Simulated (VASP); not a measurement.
Input of a VASP 6.6.1 run:

File INCAR:

```
ALGO = Normal
EDIFF = 1E-6
ENCUT = 520
GGA = PE
ISIF = 2
ISMEAR = 0
LASPH = True
LCHARG = True
LELF = True
LREAL = False
LVHAR = True
LWAVE = False
NBANDS = 34
NELM = 100
PREC = Accurate
SIGMA = 0.1
```

Contents of KPOINTS:

```
k-points
0
Gamma
  8 8 8
```

POSCAR

```
Cd3NiO
1.0
    4.5100573817      0.0000000000      0.0000000000
    0.0000000000      4.5100573817      0.0000000000
    0.0000000000      0.0000000000      4.5100573817
Cd Ni O
3 1 1
Direct
    0.0000000000      0.5000000000      0.0000000000
    0.0000000000      0.0000000000      0.5000000000
    0.5000000000      0.0000000000      0.0000000000
    0.5000000000      0.5000000000      0.5000000000
    0.0000000000      0.0000000000      0.0000000000
```

Potentials or basis: VASP PAW PBE potentials, release 64 (Cd, Ni, O).

Run with:

```bash
$ cat potpaw_PBE.64/Cd/POTCAR potpaw_PBE.64/Ni/POTCAR potpaw_PBE.64/O/POTCAR > POTCAR
$ mpirun -np 1 vasp_std > vasp.out
```

What does it give for the pressure?

0.8 GPa.

Estimate the band gap on the k mesh.

zero (bands 26 and 27 overlap by 2.42 eV).

Caveat: the run has no spin polarisation. Spin polarisation is off, so any magnetic state and its effect on volume and gap are missing.

The PBE single point behind this (5 atoms in its input) took 3.1 min of wall time on one MPI rank of Intel Xeon 8259CL. The host was shared, so the time is rough.
